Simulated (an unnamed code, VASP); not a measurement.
## One calculation of CsCl, two programs

File INCAR:

```
ALGO = Normal
EDIFF = 1E-6
ENCUT = 500
GGA = PE
GGA_COMPAT = False
ISIF = 2
ISMEAR = 0
LASPH = True
LCHARG = False
LREAL = False
LWAVE = False
NBANDS = 15
NELM = 120
PREC = Accurate
SIGMA = 0.01
```

The input KPOINTS:

```
k-points
0
Gamma
  4 4 4
```

Contents of POSCAR:

```
CsCl
1.0
    0.0000000000      3.9056403016      3.9056403016
    3.9056403016      0.0000000000      3.9056403016
    3.9056403016      3.9056403016      0.0000000000
Cs Cl
1 1
Direct
    0.0000000000      0.0000000000      0.0000000000
    0.2500000000      0.2500000000      0.2500000000
```

Input for the unnamed code:

```yaml
crystal:
  lattice:
    - [0.0, 3.9056403016, 3.9056403016]
    - [3.9056403016, 0.0, 3.9056403016]
    - [3.9056403016, 3.9056403016, 0.0]
  atoms:
    - { symbol: Cs, position: [0.0, 0.0, 0.0] }
    - { symbol: Cl, position: [0.25, 0.25, 0.25] }
kpoints:
  mp_grid: { grid: [4, 4, 4] }
hamiltonian:
  xc: pbe
scf:
  occupations: { method: fixed }
output:
  optics:
    e_range: [0, 19]
    de: 0.05
    sigma: 0.1
    bands: { spectra_wanted_up_to: 19 }
    scissors: 1.194
```

Alike in both runs: task single point; functional PBE; k mesh 4 × 4 × 4; no spin polarisation.

```csv
,VASP,unnamed code
version,VASP 6.6.1,unnamed code
potentials or method,"VASP PAW PBE potentials, release 64 (Cs_sv, Cl)","plane waves, PAW"
plane-wave cutoff (eV),500,420
occupations,"gaussian, width 0.01 eV",fixed
valence electrons in the cell,16,16
```

```csv
,VASP,unnamed code,unnamed code less VASP
gap on the k mesh at the Fermi level (eV),4.33,4.33,+0.002
```

Neither program's run includes spin-orbit coupling.

How long it took:

- unnamed code: 5.2 s of wall time on 4 threads of an Arm Neoverse V1, started by `dft run input.yaml --threads 4 --pin off --max-ram 3686MiB --backend cpu --events-out ev --progress --plain --runs-dir out`.

Each run was timed once on a host shared with other jobs, which can slow it. A run may also have computed things that aren't shown. The unnamed code was a development build.
